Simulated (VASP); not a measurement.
# Mn (Fd-3m) in VASP: further runs, part 2 of 2

VASP 6.6.1. Earlier steps stand in the parts before.

### Step 4. Single point, r2SCAN (volume scaled by 1.08)

File POSCAR:

```
Mn
1.0
    0.0000000000      2.5111245910      2.5111245910
    2.5111245910      0.0000000000      2.5111245910
    2.5111245910      2.5111245910      0.0000000000
Mn
2
Direct
    0.1250000000      0.1250000000      0.1250000000
    0.8750000000      0.8750000000      0.8750000000
```

File INCAR.step1:

```
ALGO = Normal
EDIFF = 1E-4
ENCUT = 520
GGA = PE
ISMEAR = -1
LASPH = True
LCHARG = False
LREAL = False
LWAVE = True
NBANDS = 20
NELM = 60
PREC = Accurate
SIGMA = 0.1
```

File INCAR.step2:

```
ALGO = Normal
EDIFF = 1E-6
ENCUT = 520
ISIF = 2
ISMEAR = -1
ISTART = 1
LASPH = True
LCHARG = False
LMIXTAU = True
LREAL = False
LWAVE = False
METAGGA = R2SCAN
NBANDS = 20
NELM = 60
PREC = Accurate
SIGMA = 0.1
```

File KPOINTS:

```
k-points
0
Gamma
  13 13 13
```

Potentials or basis: VASP PAW PBE potentials, release 64 (Mn_pv).

On the command line:

```
$ cat potpaw_PBE.64/Mn_pv/POTCAR > POTCAR
$ cp INCAR.step1 INCAR
$ mpirun -np 1 vasp_std > vasp.out
$ cp INCAR.step2 INCAR
$ mpirun -np 1 vasp_std > vasp.out
```

OUTCAR:

```text
EDIFF = 1E-6
   ENCUT = 520
   ISIF = 2
   ISMEAR = -1
   ISTART = 1
   LASPH = True
   LREAL = False
   METAGGA = R2SCAN
   NELM = 60
   PREC = Accurate

 ion  position               nearest neighbor table
   1  0.125  0.125  0.125-   2 2.17   2 2.17   2 2.17   2 2.17
   2  0.875  0.875  0.875-   1 2.17   1 2.17   1 2.17   1 2.17

  LATTYP: Found a face centered cubic cell.
 ALAT       =     5.0222491820

  Lattice vectors:

 A1 = (   0.0000000000,   2.5111245910,   2.5111245910)
 A2 = (   2.5111245910,   0.0000000000,   2.5111245910)
 A3 = (   2.5111245910,   2.5111245910,   0.0000000000)

Analysis of symmetry for initial positions (statically):
=====================================================================
 Subroutine PRICEL returns:
 Original cell was already a primitive cell.

 Routine SETGRP: Setting up the symmetry group for a
 face centered cubic supercell.

 Subroutine GETGRP returns: Found 48 space group operations
 (whereof 12 operations were pure point group operations)
 out of a pool of 48 trial point group operations.

The static configuration has the point symmetry D_3d.
 The point group associated with its full space group is O_h .

Analysis of symmetry for dynamics (positions and initial velocities):
=====================================================================
 Subroutine PRICEL returns:
 Original cell was already a primitive cell.

 Routine SETGRP: Setting up the symmetry group for a
 face centered cubic supercell.

 Subroutine GETGRP returns: Found 48 space group operations
 (whereof 12 operations were pure point group operations)
 out of a pool of 48 trial point group operations.

The dynamic configuration has the point symmetry D_3d.
 The point group associated with its full space group is O_h .

 Subroutine INISYM returns: Found 48 space group operations
 (whereof 12 operations are pure point group operations),
 and found     1 'primitive' translations

[... 104 lines left out ...]
   PSTRESS=    0.0 pullay stress
   NELECT =      26.0000    total number of electrons
   NUPDOWN=      -1.0000    fix difference up-down
   EMIN   =  10.00;   EMAX   =-10.00  energy-range for DOS
   EFERMI =   0.00;   METHOD = LEGACY
   ISMEAR =    -1;   SIGMA  =   0.10  broadening in eV -4-tet -1-fermi 0-gaus
   EFERMI_NEDOS =   21; number of points for ismear=-14 and -15
   IALGO  =     38    algorithm
   IMIX   =      4    mixing-type and parameters
     AMIX     =   0.40;   BMIX     =  1.00
     AMIX_MAG =   1.60;   BMIX_MAG =  1.00
  volume/ion in A,a.u.               =      15.83       106.86
  Fermi-wavevector in a.u.,A,eV,Ry     =   1.532925  2.896809 31.971790  2.349860
  Thomas-Fermi vector in A             =   2.640064
   LORBIT       =      0    0 simple, 1 ext, 2 COOP (PROOUT), +10 PAW based schemes
   METAGGA = R2SCAN    functional components
   LHFCALC =     F    Hartree Fock is set to
   AEXX    =    0.0000 exact exchange contribution
   IVDW    =     0    specifies the selected vdW correction
   LEPSILON=     F    determine dielectric tensor
   LRPA    =     F    only Hartree local field effects (RPA)
 non-spin polarized calculation
  energy-cutoff  :      520.00
  volume of cell :       31.67
 maximum number of plane-waves:       881
   NGX = 13   NGY = 13   NGZ = 13

 number of electron      26.0000010 magnetization

 Free energy of the ion-electron system (eV)
  ---------------------------------------------------
  ext. energy  EPLUGINS =         0.00000000
  ---------------------------------------------------
  free energy    TOTEN  =       -25.74108145 eV

  energy without entropy =      -25.68829242  energy(sigma->0) =      -25.71468694

 E-fermi :   5.5437     XC(G=0): -12.3762

 val. band max:        5.5266431636   @ k =  -0.3077   0.3077   0.0000
 cond. band min:       5.5636032663   @ k =   0.1538   0.0769   0.0000
 fundamental gap:      0.0369601027
 Fermi energy:         5.5437030969

 k-point     1 :       0.0000    0.0000    0.0000
  band No.  band energies     occupation
      1     -44.1218      2.00000
      2     -44.1218      2.00000
      3     -44.1216      2.00000
      4     -43.4441      2.00000
      5     -43.4441      2.00000
      6     -43.4440      2.00000
[... 541 lines left out ...]
     19      14.8545      0.00000
     20      14.8914      0.00000

 [... further k-points ...]
[... 5 lines left out ...]
  --------------------------------------------------------------------------------------
  -------------------------------------------------------------------------------------
  Total       -1.9430178     -1.9430178     -1.9430178     -0.0000000      0.0000000     -0.0000000
  in kB      -98.2997889    -98.2997889    -98.2997889     -0.0000000      0.0000000     -0.0000000
  external PRESSURE =     -98.2997889 kB  Pullay stress =       0.0000000 kB

 VOLUME and BASIS-vectors are now :
 -----------------------------------------------------------------------------
  energy-cutoff  :      520.00
  volume of cell :       31.67
      direct lattice vectors                 reciprocal lattice vectors
     0.000000000  2.511124591  2.511124591    -0.199113975  0.199113975  0.199113975
     2.511124591  0.000000000  2.511124591     0.199113975 -0.199113975  0.199113975
     2.511124591  2.511124591  0.000000000     0.199113975  0.199113975 -0.199113975

 POSITION                                       TOTAL-FORCE (eV/Angst)
 -----------------------------------------------------------------------------------
      0.62778      0.62778      0.62778         0.000000     -0.000000      0.000000
      4.39447      4.39447      4.39447        -0.000000      0.000000     -0.000000
 -----------------------------------------------------------------------------------
    total drift:                                0.000000      0.000000     -0.000000

  FREE ENERGIE OF THE ION-ELECTRON SYSTEM (eV)
  ---------------------------------------------------
  free  energy   TOTEN  =       -25.7410814506 eV

  energy  without entropy=      -25.6882924230  energy(sigma->0) =      -25.71468694
```

OUTCAR.step1:

```text
EDIFF = 1E-4
   ENCUT = 520
   GGA = PE
   ISMEAR = -1
   LASPH = True
[... 774 lines left out ...]
      0.62778      0.62778      0.62778         0.000000     -0.000000      0.000000
      4.39447      4.39447      4.39447        -0.000000      0.000000     -0.000000
 -----------------------------------------------------------------------------------
    total drift:                                0.000000      0.000000     -0.000000

  FREE ENERGIE OF THE ION-ELECTRON SYSTEM (eV)
  ---------------------------------------------------
  free  energy   TOTEN  =       -15.1897978857 eV

  energy  without entropy=      -15.1214684928  energy(sigma->0) =      -15.15563319
```

Run time: 5.8 min. Hardware: 1 thread of AMD EPYC 7R13, shared host; peak memory 0.16 GiB.

What came out:

* Free energy: -25.7411 eV
* Pressure: -9.8 GPa
* Band gap on the k mesh: zero (band 13 reaches 5.97 eV, above the bottom of band 14 at 5.42 eV)

Caveat: the PAW data sets were made with another functional, which shifts forces and pressure a little; the run has no spin polarisation.

### Step 5. Single point, r2SCAN (volume scaled by 1.12)

File POSCAR:

```
Mn
1.0
    0.0000000000      2.5417510800      2.5417510800
    2.5417510800      0.0000000000      2.5417510800
    2.5417510800      2.5417510800      0.0000000000
Mn
2
Direct
    0.1250000000      0.1250000000      0.1250000000
    0.8750000000      0.8750000000      0.8750000000
```

File INCAR.step1:

```
PREC = Accurate
ENCUT = 520
ISMEAR = -1
SIGMA = 0.1
LREAL = F
LASPH = T
NELM = 100
NBANDS = 20
GGA = PE
ALGO = Normal
EDIFF = 1E-4
LWAVE = T
LCHARG = F
```

File INCAR.step2:

```
PREC = Accurate
ENCUT = 520
EDIFF = 1E-6
ISMEAR = -1
SIGMA = 0.1
LREAL = F
LASPH = T
NELM = 100
ALGO = Normal
ISIF = 2
LWAVE = F
LCHARG = T
METAGGA = R2SCAN
LMIXTAU = T
LELF = T
LVHAR = T
NBANDS = 20
ISTART = 1
```

File KPOINTS:

```
regular mesh
0
Gamma
  13 13 13
```

On the command line:

```
$ cat potpaw_PBE.64/Mn_pv/POTCAR > POTCAR
$ cp INCAR.step1 INCAR
$ mpirun -np 1 vasp_std > vasp.out
$ cp INCAR.step2 INCAR
$ mpirun -np 1 vasp_std > vasp.out
```

It took 5 min on 1 thread of AMD EPYC 7R13, shared host; peak memory 0.16 GiB.

The run converged. Its results:

```
Free energy            : -25.6545 eV
Pressure               : -13.8 GPa
Band gap on the k mesh : zero (band 13 reaches 5.59 eV, above the bottom of band 14 at 5.07 eV)
```

Levels at points of the mesh, in eV from the Fermi level:
```
           k point  band 9  band 10  band 11  band 12  band 13  band 14  band 15  band 16  band 17  band 18
(0.00, 0.00, 0.00)   -1.89    -1.77    -1.77    -1.77     0.40     0.41     0.41     2.17     2.17    14.23
```

Caveat: the PAW data sets were made with another functional, which shifts forces and pressure a little; the run has no spin polarisation.

### Step 6. Single point, r2SCAN

File POSCAR:

```
Mn
1.0
    0.0000000000      2.4475242823      2.4475242823
    2.4475242823      0.0000000000      2.4475242823
    2.4475242823      2.4475242823      0.0000000000
Mn
2
Direct
    0.1250000000      0.1250000000      0.1250000000
    0.8750000000      0.8750000000      0.8750000000
```

File INCAR.step1:

```
PREC     = Accurate       # precision mode
ENCUT    = 520            # plane-wave cutoff, eV
ISMEAR   = -1             # smearing method
SIGMA    = 0.1            # smearing width, eV
LREAL    = F              # projectors in reciprocal space
LASPH    = T              # aspherical terms in the spheres
NELM     = 80             # most SCF steps
NBANDS   = 20             # bands
GGA      = PE             # functional
ALGO     = Normal         # electronic algorithm
EDIFF    = 1E-4           # SCF threshold, eV
LWAVE    = T              # write WAVECAR
LCHARG   = F              # write CHGCAR
```

File INCAR.step2:

```
PREC     = Accurate       # precision mode
ENCUT    = 520            # plane-wave cutoff, eV
EDIFF    = 1E-7           # SCF threshold, eV
ISMEAR   = -1             # smearing method
SIGMA    = 0.1            # smearing width, eV
LREAL    = F              # projectors in reciprocal space
LASPH    = T              # aspherical terms in the spheres
NELM     = 80             # most SCF steps
ALGO     = Normal         # electronic algorithm
ISIF     = 2              # what is computed and relaxed
LWAVE    = F              # write WAVECAR
LCHARG   = T              # write CHGCAR
METAGGA  = R2SCAN         # meta-GGA
LMIXTAU  = T            
LELF     = T              # ELF
LVHAR    = T            
NBANDS   = 20             # bands
ISTART   = 1
```

File KPOINTS:

```
Automatic mesh
0
Gamma
  18 18 18
```

Potentials or basis: VASP PAW PBE potentials, release 64 (Mn_pv).

On the command line:

```
$ cat potpaw_PBE.64/Mn_pv/POTCAR > POTCAR
$ cp INCAR.step1 INCAR
$ mpirun -np 1 vasp_std > vasp.out
$ cp INCAR.step2 INCAR
$ mpirun -np 1 vasp_std > vasp.out
```

Run time: 15 min. Hardware: 1 thread of AMD EPYC 7R13, shared host; peak memory 0.2 GiB.

The run converged. Its results:

* Free energy: -25.8109 eV
* Pressure: 0.9 GPa
* Band gap on the k mesh: zero (band 13 reaches 6.82 eV, above the bottom of band 14 at 6.10 eV)

Levels at points of the mesh, in eV from the Fermi level:
```csv
k point,band 10,band 11,band 12,band 13,band 14,band 15,band 16,band 17
"(0.00, 0.00, 0.00)",-1.97,-1.97,-1.97,0.46,0.46,0.46,2.53,2.53
"(0.50, 0.00, 0.00)",-2.11,-1.98,-1.98,-0.62,1.21,1.21,2.12,2.12
"(0.50, 0.50, 0.00)",-1.89,-0.72,-0.72,0.13,0.13,2.33,2.33,3.88
```

Caveat: the PAW data sets were made with another functional, which shifts forces and pressure a little; the run has no spin polarisation.

### Step 7. Overview

| cell | k mesh | gap on the mesh (eV) | pressure (GPa) |
| --- | --- | --- | --- |
| a = 3.461 Å, angles 60.0°, 2 atoms | 13 × 13 × 13 | none | 0.9 |
| a = 3.507 Å, angles 60.0°, 2 atoms | 13 × 13 × 13 | none | -5.0 |
| a = 3.551 Å, angles 60.0°, 2 atoms | 13 × 13 × 13 | none | -9.8 |
| a = 3.595 Å, angles 60.0°, 2 atoms | 13 × 13 × 13 | none | -13.8 |
| a = 3.461 Å, angles 60.0°, 2 atoms | 18 × 18 × 18 | none | 0.9 |

Alike in all rows: task single point; level r2SCAN; potentials or basis VASP PAW PBE potentials, release 64 (Mn_pv); no spin polarisation; cutoff (eV) 520; smearing fermi-dirac 0.1 eV.

Caveats: the PAW data sets were made with another functional, which shifts forces and pressure a little; the run has no spin polarisation.

Total energies depend on the potentials used, so only differences within one code and one set of settings carry meaning.
